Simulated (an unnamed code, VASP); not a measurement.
**ZrC in VASP and in the unnamed code**

```xyz
2
Lattice="0.0000 2.3792 2.3792 2.3792 0.0000 2.3792 2.3792 2.3792 0.0000" Properties=species:S:1:pos:R:3 pbc="T T T"
Zr    2.3792    2.3792    2.3792
C     0.0000    0.0000    0.0000
```

Alike in both runs: task single point; functional r2SCAN; k mesh 16 × 16 × 16; occupations gaussian, width 0.1 eV; no spin polarisation.

|  | VASP | unnamed code |
| --- | --- | --- |
| version | VASP 6.6.1 | unnamed code |
| potentials or method | VASP PAW PBE potentials, release 64 (Zr_sv, C) | scalar-relativistic, plane waves, PAW |
| plane-wave cutoff (eV) | 520 | 500 |
| valence electrons in the cell | 16 | 16 |

```csv
,VASP,unnamed code,unnamed code less VASP
gap on the k mesh at the Fermi level (eV),none,none,-
pressure (GPa),-6.2,-6.4,-0.20
```

VASP's potentials were made for PBE, not for r2SCAN. A gap of «none» marks a metal or a gap that the smearing closes. With one functional, cell and mesh, what is left measures potentials, basis and numerics.

Run times:

- unnamed code: 5.6 s of wall time on 1 thread of an Arm Neoverse V2, started by `dft run input.yaml --threads 1 --pin off --max-ram 2560MiB --backend cpu --events-out ev --progress --plain --runs-dir out`.

Each run was timed once on a host shared with other jobs, which can slow it. A run may also have computed things that aren't shown. The unnamed code was a development build. These times show the scale of the cost.
